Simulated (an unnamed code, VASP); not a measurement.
# CsTlH4 in VASP and in the unnamed code

```xyz
6
Lattice="4.9410 0.0000 0.0000 0.0000 4.9410 0.0000 0.0000 0.0000 6.9877" Properties=species:S:1:pos:R:3 pbc="T T T"
Cs    2.4705    2.4705    3.4938
Tl    0.0000    0.0000    0.0000
H     2.4705    0.0000    1.7469
H     0.0000    2.4705    5.2408
H     2.4705    0.0000    5.2408
H     0.0000    2.4705    1.7469
```

Alike in both runs: task relaxation of cell and atoms; functional PBE; k mesh 4 × 4 × 4; occupations gaussian, width 0.1 eV; no spin polarisation.

|  | VASP | unnamed code |
| --- | --- | --- |
| version | VASP 6.6.1 | unnamed code |
| potentials or method | VASP PAW PBE potentials, release 64 (Cs_sv, Tl_d, H), cutoff 600 eV | scalar-relativistic, plane waves, PAW |
| valence electrons in the cell | 26 | 26 |

The unnamed code gave:

```
gap on the k mesh at the Fermi level, each at its own relaxed structure (eV) : none
relaxed volume (Å³/atom)                                                     : 17.76
relaxed cell length with the largest relative difference (Å)                 : 4.058
```

Q: Estimate VASP's values.

A: gap on the k mesh at the Fermi level, each at its own relaxed structure (eV): none; relaxed volume (Å³/atom): 16.97; relaxed cell length with the largest relative difference (Å): 3.922.

A gap of «none» marks a metal or a gap that the smearing closes.

Spin-orbit coupling is off throughout. Noted on VASP's run: the volume moved by over 15 %.

How long it took:

- unnamed code: 68 s of wall time on 1 thread of an Arm Neoverse N1, started by `dft run input.yaml --threads 1 --pin off --max-ram 2048MiB --backend cpu --events-out ev --progress --plain --runs-dir out`.

Each time is that of a single run on a host shared with other jobs, which can slow it. The unnamed code's time covers its whole relaxation, of 8 steps. The unnamed code was a development build.
